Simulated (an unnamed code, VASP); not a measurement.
**Two plane-wave programs on GaN**

```
Ga N
1.0
    -3.15158    0.00000    0.00000
     0.00000    0.00000   -5.13825
     0.00000   -5.45869    0.00000
Ga N
4 4
Direct
  0.50000 0.00942 0.17971
  0.00000 0.99910 0.65362
  0.00000 0.49910 0.34638
  0.50000 0.50942 0.82029
  0.50000 0.60419 0.16854
  0.00000 0.60898 0.66476
  0.00000 0.10898 0.33524
  0.50000 0.10419 0.83146
```

Change from the starting cell: mode 11 frozen in at -0.076 Å and mode 13 at +0.091 Å (largest displacements).

Alike in both runs: task single point; functional LDA; k mesh 8 × 6 × 6; occupations gaussian, width 0.05 eV; no spin polarisation.

|  | VASP | unnamed code |
| --- | --- | --- |
| version | VASP 6.6.1 | unnamed code |
| potentials or method | VASP PAW LDA potentials, release 64 (Ga_d, N), cutoff 520 eV | scalar-relativistic, plane waves, PAW |
| valence electrons in the cell | 72 | 72 |

VASP gave:

- gap on the k mesh at the Fermi level (eV): 1.99
- least direct gap on the mesh (eV): 1.99
- pressure (GPa): 3.4
- traceless stress, the component that is largest in VASP (GPa): -7.43
- rms of the force components (eV/Å): 1.093

Problem. Which values does the unnamed code return?

Solution. gap on the k mesh at the Fermi level (eV): 1.98; least direct gap on the mesh (eV): 1.98; pressure (GPa): 2.3; traceless stress, the component that is largest in VASP (GPa): -7.07; rms of the force components (eV/Å): 1.075.

LDA's correlation is that of Perdew and Zunger in VASP and of Perdew and Wang (1992) in the unnamed code. Atom by atom the forces differ by 0.018 eV/Å (rms over components).

Time and hardware:

- unnamed code: 14 s of wall time on 4 threads of an Arm Neoverse V1, started by `dft run input.yaml --threads 4 --pin off --max-ram 8192MiB --backend cpu --events-out ev --progress --plain --runs-dir out`.

Each time is that of a single run on a shared host, so it is rough. A run may also have computed things that aren't shown. The unnamed code was a development build.
